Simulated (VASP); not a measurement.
# AgCl (P-1) in VASP: electric field gradients with PBEsol

Aim: the electric field gradients of AgCl with PBEsol.

Everything below comes from runs of VASP 6.6.1. Logs are shortened: lines on timing, memory, paths and dates and some standing lists are left out, and cuts for length are marked.

## 1. The cell of the first run

The typed cell holds 4 atoms: a = 5.811 Å, b = 5.918 Å, c = 3.925 Å, α = 87.83°, β = 91.10°, γ = 142.80°.

## 2. Electric field gradients, PBEsol (equal xy, yz and zx shear strains of +3 %)

File INCAR:

```
  ALGO = Normal
  EDIFF = 1E-8
  ENCUT = 520
  GGA = PS
  ISIF = 2
  ISMEAR = -1
  LASPH = T
  LCHARG = F
  LEFG = T
  LREAL = F
  LWAVE = F
  NBANDS = 26
  NELM = 60
  PREC = Accurate
  SIGMA = 0.03
```

File KPOINTS:

```
k-points
0
Gamma
  9 9 8
```

File POSCAR:

```
AgCl
1.0
    1.7875607745     -5.5285315903     -0.0552852830
    1.9542586315      5.5846588813      0.1114125741
    0.0588605602      0.0588605602      3.9240373500
Ag Cl
2 2
Direct
    0.3965554000      0.6034446000      0.7500000000
    0.6034446000      0.3965554000      0.2500000000
    0.8654487300      0.1345512700      0.2500000000
    0.1345512700      0.8654487300      0.7500000000
```

Potentials or basis: VASP PAW PBE potentials, release 64 (Ag, Cl).

Run with:

```console
$ cat potpaw_PBE.64/Ag/POTCAR potpaw_PBE.64/Cl/POTCAR > POTCAR
$ mpirun -np 1 vasp_std > vasp.out
```

OUTCAR:

```text
EDIFF = 1E-8
   ENCUT = 520
   GGA = PS
   ISIF = 2
   ISMEAR = -1
   LASPH = T
   LREAL = F
   NELM = 60
   PREC = Accurate

 ion  position               nearest neighbor table
   1  0.397  0.603  0.750-   3 2.69   3 2.69   3 2.76   3 2.79   4 2.91   2 2.98   2 3.07
   2  0.603  0.397  0.250-   4 2.69   4 2.69   4 2.76   4 2.79   3 2.91   1 2.98   1 3.07
   3  0.865  0.135  0.250-   1 2.69   1 2.69   1 2.76   1 2.79   2 2.91
   4  0.135  0.865  0.750-   2 2.69   2 2.69   2 2.76   2 2.79   1 2.91

  LATTYP: Found a triclinic cell.
 ALAT       =     3.7426612207
 B/A-ratio  =     2.0786120673
 C/A-ratio  =     1.0486976853
 COS(alpha) =     0.0002180418
 COS(beta)  =     0.0302114049
 COS(gamma) =     0.7000517989

  Lattice vectors:

 A1 = (  -3.7418194060,  -0.0561272910,  -0.0561272911)
 A2 = (  -5.5293801805,   5.4724042993,  -0.0008420081)
 A3 = (  -0.0588605602,  -0.0588605602,  -3.9240373500)

Analysis of symmetry for initial positions (statically):
=====================================================================
 Subroutine PRICEL returns:
 Original cell was already a primitive cell.

 Routine SETGRP: Setting up the symmetry group for a
 triclinic supercell.

 Subroutine GETGRP returns: Found  2 space group operations
 (whereof  2 operations were pure point group operations)
 out of a pool of  2 trial point group operations.

The static configuration has the point symmetry S_2 .

Analysis of symmetry for dynamics (positions and initial velocities):
=====================================================================
 Subroutine PRICEL returns:
 Original cell was already a primitive cell.

 Routine SETGRP: Setting up the symmetry group for a
 triclinic supercell.

 Subroutine GETGRP returns: Found  2 space group operations
 (whereof  2 operations were pure point group operations)
 out of a pool of  2 trial point group operations.

The dynamic configuration has the point symmetry S_2 .

 Subroutine INISYM returns: Found  2 space group operations
 (whereof  2 operations are pure point group operations),
 and found     1 'primitive' translations

----------------------------------------------------------------------------------------

                                     Primitive cell

  volume of cell :      81.5332

  direct lattice vectors                    reciprocal lattice vectors
     1.787560774 -5.528531590 -0.055285283     0.268698597 -0.093974326 -0.002620864
     1.954258631  5.584658881  0.111412574     0.266037817  0.086071818 -0.005281645
     0.058860560  0.058860560  3.924037350    -0.003767772 -0.003767772  0.254952605

  length of vectors
     5.810601650  5.917765996  3.924920159     0.284669948  0.279664752  0.255008281

  position of ions in fractional coordinates (direct lattice)
     0.396555400  0.603444600  0.750000000
     0.603444600  0.396555400  0.250000000
     0.865448730  0.134551270  0.250000000
     0.134551270  0.865448730  0.750000000

  ion indices of the primitive-cell ions
   primitive index   ion index
                 1           1
                 2           2
                 3           3
                 4           4

----------------------------------------------------------------------------------------

 KPOINTS: k-points

Automatic generation of k-mesh.
 Grid dimensions read from file:
 generate k-points for:    9    9    8

 Generating k-lattice:

  Cartesian coordinates                     Fractional coordinates (reciprocal lattice)
     0.029855400 -0.010441592 -0.000291207     0.111111111 -0.000000000 -0.000000000
     0.029559757  0.009563535 -0.000586849    -0.000000000  0.111111111  0.000000000
    -0.000470972 -0.000470972  0.031869076     0.000000000 -0.000000000  0.125000000

  Length of vectors
     0.031629994  0.031073861  0.031876035

[... 40 lines left out ...]
   ions per type =               2   2
   NGX,Y,Z   is equivalent  to a cutoff of  13.73, 13.48, 12.71 a.u.
   NGXF,Y,Z  is equivalent  to a cutoff of  27.47, 26.97, 25.41 a.u.
 SYSTEM =  unknown system
   PREC   = accura    normal or accurate (medium, high low for compatibility)
   ISTART =      0    job   : 0-new  1-cont  2-samecut
   ICHARG =      2    charge: 1-file 2-atom 10-const
   ISPIN  =      1    spin polarized calculation?
   LNONCOLLINEAR =      F non collinear calculations
   LSORBIT =      F    spin-orbit coupling
   LASPH  =      T    aspherical Exc in radial PAW
   ENCUT  =  520.0 eV  38.22 Ry    6.18 a.u.  10.80 11.00  7.30*2*pi/ulx,y,z
   NELM   =     60;   NELMIN=  2; NELMDL= -5     # of ELM steps
   EDIFF  = 0.1E-07   stopping-criterion for ELM
   LREAL  =      F    real-space projection
   EDIFFG = 0.1E-06   stopping-criterion for IOM
   NSW    =      0    number of steps for IOM
   IBRION =     -1    ionic relax: 0-MD 1-quasi-New 2-CG
   NFREE  =      0    steps in history (QN), initial steepest desc. (CG)
   ISIF   =      2    stress and relaxation
   ISYM   =      2    0-nonsym 1-usesym 2-fastsym
   POTIM  = 0.5000    time-step for ionic-motion
   TEBEG  =    0.0;   TEEND  =   0.0 temperature during run
   PSTRESS=    0.0 pullay stress
   NELECT =      36.0000    total number of electrons
   NUPDOWN=      -1.0000    fix difference up-down
   EMIN   =  10.00;   EMAX   =-10.00  energy-range for DOS
   EFERMI =   0.00;   METHOD = LEGACY
   ISMEAR =    -1;   SIGMA  =   0.03  broadening in eV -4-tet -1-fermi 0-gaus
   EFERMI_NEDOS =   21; number of points for ismear=-14 and -15
   IALGO  =     38    algorithm
   IMIX   =      4    mixing-type and parameters
     AMIX     =   0.40;   BMIX     =  1.00
     AMIX_MAG =   1.60;   BMIX_MAG =  1.00
  volume/ion in A,a.u.               =      20.38       137.55
  Fermi-wavevector in a.u.,A,eV,Ry     =   1.246611  2.355753 21.143975  1.554038
  Thomas-Fermi vector in A             =   2.380780
   LORBIT       =      0    0 simple, 1 ext, 2 COOP (PROOUT), +10 PAW based schemes
   GGA     = PS    functional components
   LHFCALC =     F    Hartree Fock is set to
   AEXX    =    0.0000 exact exchange contribution
   IVDW    =     0    specifies the selected vdW correction
   LEPSILON=     F    determine dielectric tensor
   LRPA    =     F    only Hartree local field effects (RPA)
 non-spin polarized calculation
  energy-cutoff  :      520.00
  volume of cell :       81.53
 maximum number of plane-waves:      2215
 NGX is ok and might be reduce to    48

 number of electron      36.0000005 magnetization

 Free energy of the ion-electron system (eV)
  ---------------------------------------------------
  ext. energy  EPLUGINS =         0.00000000
  ---------------------------------------------------
  free energy    TOTEN  =       -12.01225257 eV

  energy without entropy =      -12.01223866  energy(sigma->0) =      -12.01224562

 E-fermi :   4.3479     XC(G=0): -10.4976

 val. band max:        4.1357658584   @ k =   0.2222   0.2222   0.0000
 cond. band min:       4.4845496712   @ k =   0.0000   0.0000   0.0000
 fundamental gap:      0.3487838129
 Fermi energy:         4.3478957091

 k-point     1 :       0.0000    0.0000    0.0000
  band No.  band energies     occupation
      1     -11.0150      2.00000
      2     -10.3900      2.00000
      3      -0.4387      2.00000
      4       0.6357      2.00000
      5       0.8867      2.00000
      6       0.9888      2.00000
[... 685 lines left out ...]
     25      13.8053      0.00000
     26      14.9775      0.00000

 [... further k-points ...]

------------------------ aborting loop because EDIFF is reached ----------------------------------------

  FORCE on cell =-STRESS in cart. coord.  units (eV):
  Direction    XX          YY          ZZ          XY          YZ          ZX
  --------------------------------------------------------------------------------------
  -------------------------------------------------------------------------------------
  Total       -1.5520690     -1.1710688     -1.6960734      0.0007148     -0.2479734      0.0064956
  in kB      -30.4991136    -23.0122229    -33.3288877      0.0140468     -4.8728294      0.1276432
  external PRESSURE =     -28.9467414 kB  Pullay stress =       0.0000000 kB

 VOLUME and BASIS-vectors are now :
 -----------------------------------------------------------------------------
  energy-cutoff  :      520.00
  volume of cell :       81.53
      direct lattice vectors                 reciprocal lattice vectors
     1.787560774 -5.528531590 -0.055285283     0.268698597 -0.093974326 -0.002620864
     1.954258631  5.584658881  0.111412574     0.266037817  0.086071818 -0.005281645
     0.058860560  0.058860560  3.924037350    -0.003767772 -0.003767772  0.254952605

 POSITION                                       TOTAL-FORCE (eV/Angst)
 -----------------------------------------------------------------------------------
      1.93230      1.22181      2.98834         0.009746     -0.018707     -0.000573
      1.86838     -1.10682      0.99183        -0.009746      0.018707      0.000573
      1.82471     -4.01852      0.94815         0.042876     -0.026831     -0.016308
      1.97597      4.13351      3.03201        -0.042876      0.026831      0.016308
 -----------------------------------------------------------------------------------
    total drift:                                0.000000     -0.000000      0.000000

  FREE ENERGIE OF THE ION-ELECTRON SYSTEM (eV)
  ---------------------------------------------------
  free  energy   TOTEN  =       -12.0122525734 eV

  energy  without entropy=      -12.0122386607  energy(sigma->0) =      -12.01224562

 Electric field gradients (V/A^2)
---------------------------------------------------------------------
 ion       V_xx      V_yy      V_zz      V_xy      V_xz      V_yz
---------------------------------------------------------------------
   1     -22.575    51.058   -28.483    -0.387    10.956    -1.238
   2     -22.575    51.058   -28.483    -0.387    10.956    -1.238
   3      34.849   -55.064    20.215    -1.743   -13.223     6.102
   4      34.849   -55.064    20.215    -1.743   -13.223     6.102
---------------------------------------------------------------------

 Electric field gradients after diagonalization (V/A^2)
 (convention: |V_zz| > |V_xx| > |V_yy|)
----------------------------------------------------------------------
 ion       V_xx      V_yy      V_zz     asymmetry (V_yy - V_xx)/ V_zz
----------------------------------------------------------------------
   1     -36.883   -14.199    51.082       0.444
   2     -36.883   -14.199    51.082       0.444
   3      42.861    12.699   -55.560       0.543
   4      42.861    12.699   -55.560       0.543
----------------------------------------------------------------------

           NMR quadrupolar parameters

 Cq : quadrupolar parameter    Cq=e*Q*V_zz/h
 eta: asymmetry parameters     (V_yy - V_xx)/ V_zz
 Q  : nuclear electric quadrupole moment in mb (millibarn)
----------------------------------------------------------------------
 ion       Cq(MHz)       eta       Q (mb)
----------------------------------------------------------------------
   1       0.124       0.444       1.000
   2       0.124       0.444       1.000
   3      -0.134       0.543       1.000
   4      -0.134       0.543       1.000
----------------------------------------------------------------------
```

Wall time 18 min (1 thread of AMD EPYC 9755, shared host); peak memory 0.63 GiB.

Results:

```
Free energy                             : -12.0123 eV
Pressure                                : -2.9 GPa
Largest force                           : 0.053 eV/Å
Band gap on the k mesh                  : 0.35 eV (least direct gap 1.83 eV)
Largest electric field gradient by atom : Ag +51.1; Cl -55.6 V/Å²
```

Forces in eV/Å, atoms in the order of the input:
```
Ag   0.010 -0.019 -0.001
Ag  -0.010  0.019  0.001
Cl   0.043 -0.027 -0.016
Cl  -0.043  0.027  0.016
```

Levels at points of the mesh, in eV from the valence-band top:
| k point | band 14 | band 15 | band 16 | band 17 | band 18 | band 19 | band 20 | band 21 | band 22 | band 23 |
| --- | --- | --- | --- | --- | --- | --- | --- | --- | --- | --- |
| (0.00, 0.00, 0.00) | -2.23 | -2.21 | -1.74 | -1.65 | -1.48 | 0.35 | 3.02 | 7.58 | 8.27 | 9.80 |
| (0.00, 0.00, 0.50) | -2.28 | -1.29 | -1.28 | -0.09 | -0.09 | 4.23 | 4.33 | 6.64 | 6.65 | 8.02 |

Electric field gradients, principal values (V/Å²):
| atom | least | middle | greatest (by size) |
| --- | --- | --- | --- |
| 1 Ag | -14.199 | -36.883 | 51.082 |
| 2 Ag | -14.199 | -36.883 | 51.082 |
| 3 Cl | 12.699 | 42.861 | -55.560 |
| 4 Cl | 12.699 | 42.861 | -55.560 |

Caveat: the cell differs from its parent crystal (equal xy, yz and zx shear strains of +3 %); semilocal functionals underestimate gaps, and a narrow one can read as zero; without QUAD_EFG the Cq values of the log hold for a quadrupole moment of 1 mb, not for the nuclei; the PAW data sets were made with another functional, which shifts forces and pressure a little.
